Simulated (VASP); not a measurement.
# SmF in VASP: notebook, part 2 of 2

VASP 6.6.1. Earlier steps stand in the parts before.

## (5) Single point, PBE

This run uses another cell than the first one, of 27.43 Å³/atom.

The input, INCAR:

```
PREC = Accurate
ENCUT = 600
EDIFF = 1E-6
ISMEAR = 0
SIGMA = 0.1
LREAL = F
LASPH = T
NELM = 200
ALGO = Normal
ISIF = 2
LWAVE = F
LCHARG = T
GGA = PE
LELF = T
LVHAR = T
NBANDS = 16
GGA_COMPAT = F
LMAXMIX = 6
```

The input, KPOINTS:

```
Automatic mesh
0
Gamma
  18 18 12
```

The input, POSCAR:

```
SmF
1.0
    3.7667139528      0.0000000000      0.0000000000
   -1.8833569764      3.2620699719      0.0000000000
    0.0000000000      0.0000000000      4.4648110470
Sm F
1 1
Direct
    0.0000000000      0.0000000000      0.5000000000
    0.0000000000      0.0000000000      0.0000000000
```

Potentials or basis: VASP PAW PBE potentials, release 64 (Sm_3, F), 4f in core.

The run is started by

```console
> cat potpaw_PBE.64/Sm_3/POTCAR potpaw_PBE.64/F/POTCAR > POTCAR
> mpirun -np 1 vasp_std > vasp.out
```

OUTCAR:

```text
PREC = Accurate
   ENCUT = 600
   EDIFF = 1E-6
   ISMEAR = 0
   LREAL = F
   LASPH = T
   NELM = 200
   ISIF = 2
   GGA = PE

 ion  position               nearest neighbor table
   1  0.000  0.000  0.500-   2 2.23   2 2.23
   2  0.000  0.000  0.000-   1 2.23   1 2.23

  LATTYP: Found a hexagonal cell.
 ALAT       =     3.7667139528
 C/A-ratio  =     1.1853331851

  Lattice vectors:

 A1 = (   3.7667139528,   0.0000000000,   0.0000000000)
 A2 = (  -1.8833569764,   3.2620699719,   0.0000000000)
 A3 = (   0.0000000000,   0.0000000000,   4.4648110470)

Analysis of symmetry for initial positions (statically):
=====================================================================
 Subroutine PRICEL returns:
 Original cell was already a primitive cell.

 Routine SETGRP: Setting up the symmetry group for a
 hexagonal supercell.

 Subroutine GETGRP returns: Found 24 space group operations
 (whereof 24 operations were pure point group operations)
 out of a pool of 24 trial point group operations.

The static configuration has the point symmetry D_6h.

Analysis of symmetry for dynamics (positions and initial velocities):
=====================================================================
 Subroutine PRICEL returns:
 Original cell was already a primitive cell.

 Routine SETGRP: Setting up the symmetry group for a
 hexagonal supercell.

 Subroutine GETGRP returns: Found 24 space group operations
 (whereof 24 operations were pure point group operations)
 out of a pool of 24 trial point group operations.

The dynamic configuration has the point symmetry D_6h.

 Subroutine INISYM returns: Found 24 space group operations
 (whereof 24 operations are pure point group operations),
 and found     1 'primitive' translations

[... 109 lines left out ...]
   ISMEAR =     0;   SIGMA  =   0.10  broadening in eV -4-tet -1-fermi 0-gaus
   EFERMI_NEDOS =   21; number of points for ismear=-14 and -15
   IALGO  =     38    algorithm
   IMIX   =      4    mixing-type and parameters
     AMIX     =   0.40;   BMIX     =  1.00
     AMIX_MAG =   1.60;   BMIX_MAG =  1.00
  volume/ion in A,a.u.               =      27.43       185.11
  Fermi-wavevector in a.u.,A,eV,Ry     =   1.129135  2.133756 17.346702  1.274947
  Thomas-Fermi vector in A             =   2.265828
   LORBIT       =      0    0 simple, 1 ext, 2 COOP (PROOUT), +10 PAW based schemes
   GGA     = PE    functional components
   LHFCALC =     F    Hartree Fock is set to
   AEXX    =    0.0000 exact exchange contribution
   IVDW    =     0    specifies the selected vdW correction
   LEPSILON=     F    determine dielectric tensor
   LRPA    =     F    only Hartree local field effects (RPA)
 non-spin polarized calculation
 Gauss-broadening in eV      SIGMA  =   0.10
  energy-cutoff  :      600.00
  volume of cell :       54.86
 maximum number of plane-waves:      1851
   NGX = 15   NGY = 15   NGZ = 17

 number of electron      18.0000002 magnetization

 Free energy of the ion-electron system (eV)
  ---------------------------------------------------
  ext. energy  EPLUGINS =         0.00000000
  ---------------------------------------------------
  free energy    TOTEN  =       -11.15565874 eV

  energy without entropy =      -11.15134694  energy(sigma->0) =      -11.15350284

 E-fermi :   2.3074     XC(G=0):  -8.4309

 val. band max:        2.3045278647   @ k =   0.2222   0.2222   0.5000
 cond. band min:       2.3135307309   @ k =   0.3333   0.2778   0.2500
 fundamental gap:      0.0090028662
 Fermi energy:         2.3074106637

 k-point     1 :       0.0000    0.0000    0.0000
  band No.  band energies     occupation
      1     -39.7397      2.00000
      2     -23.1335      2.00000
      3     -19.4770      2.00000
      4     -18.8489      2.00000
      5     -18.8489      2.00000
      6      -4.0573      2.00000
[... 433 lines left out ...]
      3     -19.4171      2.00000
      4     -19.2824      2.00000
      5     -18.9898      2.00000
      6      -4.4874      2.00000
[... 8 lines left out ...]
     15       8.7048      0.00000
     16      10.9681      0.00000

 [... further k-points ...]

------------------------ aborting loop because EDIFF is reached ----------------------------------------

  FORCE on cell =-STRESS in cart. coord.  units (eV):
  Direction    XX          YY          ZZ          XY          YZ          ZX
  --------------------------------------------------------------------------------------
  -------------------------------------------------------------------------------------
  Total        0.0041813      0.0041813      0.5300764      0.0000000      0.0000000     -0.0000000
  in kB        0.1221118      0.1221118     15.4806800      0.0000000      0.0000000     -0.0000000
  external PRESSURE =       5.2416345 kB  Pullay stress =       0.0000000 kB

 VOLUME and BASIS-vectors are now :
 -----------------------------------------------------------------------------
  energy-cutoff  :      600.00
  volume of cell :       54.86
      direct lattice vectors                 reciprocal lattice vectors
     3.766713953  0.000000000  0.000000000     0.265483393  0.153276908  0.000000000
    -1.883356976  3.262069972  0.000000000     0.000000000  0.306553817  0.000000000
     0.000000000  0.000000000  4.464811047     0.000000000  0.000000000  0.223973644

 POSITION                                       TOTAL-FORCE (eV/Angst)
 -----------------------------------------------------------------------------------
      0.00000      0.00000      2.23241        -0.000000      0.000000      0.000000
      0.00000      0.00000      0.00000         0.000000      0.000000      0.000000
 -----------------------------------------------------------------------------------
    total drift:                                0.000000      0.000000      0.000000

  FREE ENERGIE OF THE ION-ELECTRON SYSTEM (eV)
  ---------------------------------------------------
  free  energy   TOTEN  =       -11.1556587437 eV

  energy  without entropy=      -11.1513469350  energy(sigma->0) =      -11.15350284
```

stdout:

```text
POSCAR found type information on POSCAR SmF
 POSCAR found :  2 types and       2 ions
 scaLAPACK will be used
 LDA part: xc-table for (Slater+PW92), standard interpolation
 POSCAR, INCAR and KPOINTS ok, starting setup
 FFT: planning ... GRIDC
 FFT: planning ... GRID_SOFT
 FFT: planning ... GRID
 WAVECAR not read
 entering main loop
```

It took 3 min on 1 thread of Intel Xeon Platinum 8259CL at 2.50GHz (Skylake/Cascade Lake), shared host; peak memory 0.39 GiB.

What came out:

```
Free energy            : -11.1557 eV
Pressure               : 0.5 GPa
Band gap on the k mesh : zero (bands 9 and 10 overlap by 0.67 eV)
```

Levels at points of the mesh, in eV from the Fermi level:
| k point | band 5 | band 6 | band 7 | band 8 | band 9 | band 10 | band 11 | band 12 | band 13 | band 14 |
| --- | --- | --- | --- | --- | --- | --- | --- | --- | --- | --- |
| (0.00, 0.00, 0.00) | -21.16 | -6.36 | -6.36 | -6.26 | -3.33 | 1.16 | 1.16 | 3.04 | 3.26 | 3.26 |
| (0.50, 0.00, 0.00) | -21.27 | -6.82 | -6.45 | -6.23 | -1.54 | 0.52 | 1.88 | 2.67 | 4.50 | 4.75 |
| (0.00, 0.00, 0.50) | -20.39 | -8.35 | -6.61 | -6.61 | -2.81 | 1.27 | 1.27 | 1.34 | 4.12 | 4.12 |
| (0.50, 0.00, 0.50) | -20.35 | -8.29 | -7.21 | -6.72 | -1.28 | 1.13 | 2.39 | 3.52 | 4.54 | 5.03 |

Caveat: spin-orbit coupling is left out, which moves the levels of the heavy elements; the 4f electrons are frozen in the core, so they carry no moment and show no levels; the run has no spin polarisation.

## (6) Single point, PBE

This run uses another cell than the first one, of 27.43 Å³/atom.

The input, INCAR:

```
SYSTEM = SmF
PREC = Accurate
ENCUT = 600
EDIFF = 1E-6
ISMEAR = 0
SIGMA = 0.1
LREAL = .FALSE.
LASPH = .TRUE.
NELM = 200
ALGO = Normal
ISIF = 2
LWAVE = .FALSE.
LCHARG = .TRUE.
GGA = PE
LELF = .TRUE.
LVHAR = .TRUE.
NBANDS = 16
GGA_COMPAT = .FALSE.
LMAXMIX = 6
```

The input, KPOINTS:

```
regular mesh
0
G
  18 18 12
  0 0 0
```

The input, POSCAR:

```
SmF
1.0
    3.7667138973      0.0000000000      0.0000000000
   -1.8833569487      3.2620699239      0.0000000000
    0.0000000000      0.0000000000      4.4648110016
Sm F
1 1
Direct
    0.0000000000      0.0000000000      0.5000000000
    0.0000000000      0.0000000000      0.0000000000
```

Potentials or basis: VASP PAW PBE potentials, release 64 (Sm_3, F), 4f in core.

The run is started by

```console
> cat potpaw_PBE.64/Sm_3/POTCAR potpaw_PBE.64/F/POTCAR > POTCAR
> mpirun -np 1 vasp_std > vasp.out
```

Run time: 2.9 min. Hardware: 1 thread of Intel Xeon Platinum 8259CL at 2.50GHz (Skylake/Cascade Lake), shared host; peak memory 0.39 GiB.

Results (log left out):

```yaml
Free_energy: -11.1557 eV
Pressure: 0.5 GPa
Band_gap_on_the_k_mesh: zero (bands 9 and 10 overlap by 0.67 eV)
```

Stress tensor (GPa, compression positive):
```
0.01 0.00 0.00
0.00 0.01 0.00
0.00 0.00 1.55
```

Levels at points of the mesh, in eV from the Fermi level:
| k point | band 6 | band 7 | band 8 | band 9 | band 10 | band 11 | band 12 | band 13 |
| --- | --- | --- | --- | --- | --- | --- | --- | --- |
| (0.00, 0.00, 0.00) | -6.36 | -6.36 | -6.26 | -3.33 | 1.16 | 1.16 | 3.04 | 3.26 |
| (0.50, 0.00, 0.00) | -6.82 | -6.45 | -6.23 | -1.54 | 0.52 | 1.88 | 2.67 | 4.50 |
| (0.00, 0.00, 0.50) | -8.35 | -6.61 | -6.61 | -2.81 | 1.27 | 1.27 | 1.34 | 4.12 |
| (0.50, 0.00, 0.50) | -8.29 | -7.21 | -6.72 | -1.28 | 1.13 | 2.39 | 3.52 | 4.54 |

Caveat: spin-orbit coupling is left out, which moves the levels of the heavy elements; the 4f electrons are frozen in the core, so they carry no moment and show no levels; the run has no spin polarisation. Spin polarisation is off, so any magnetic state and its effect on volume and gap are missing.

## (7) Summary

| task | cell | k mesh | gap on the mesh (eV) | pressure (GPa) | largest force (eV/Å) |
| --- | --- | --- | --- | --- | --- |
| single point | a = 3.107, b = 3.107, c = 4.708 Å, angles 90.0, 90.0, 120.0°, 2 atoms, atomic positions A | 6 × 6 × 4 | none | 8.3 | 0.15 |
| single point | a = 3.721, b = 3.721, c = 4.468 Å, angles 90.0, 90.0, 120.0°, 2 atoms, atomic positions B | 6 × 6 × 4 | none | 0.8 | - |
| relaxation of cell and atoms | relaxed from a = 3.107, b = 3.107, c = 4.708 Å, angles 90.0, 90.0, 120.0°, 2 atoms, atomic positions A | 6 × 6 × 4 | none | 0.0 | 0.01 |
| single point | a = 3.767, b = 3.767, c = 4.465 Å, angles 90.0, 90.0, 120.0°, 2 atoms, atomic positions B | 18 × 18 × 12 | none | 0.5 | - |

Alike in all rows: level PBE; potentials or basis VASP PAW PBE potentials, release 64 (Sm_3, F), 4f in core; no spin polarisation; cutoff (eV) 600; smearing gaussian 0.1 eV.

Caveats: some runs use coarse meshes; spin-orbit coupling is left out, which moves the levels of the heavy elements; the 4f electrons are frozen in the core, so they carry no moment and show no levels; the run has no spin polarisation; the volume moved by over 15 % at a fixed basis, so the end points are rough (at least some runs).

Total energies depend on the potentials used, so only differences within one code and one set of settings carry meaning.

The gap in the log of VASP goes by the Fermi energy; the results here count the filled bands.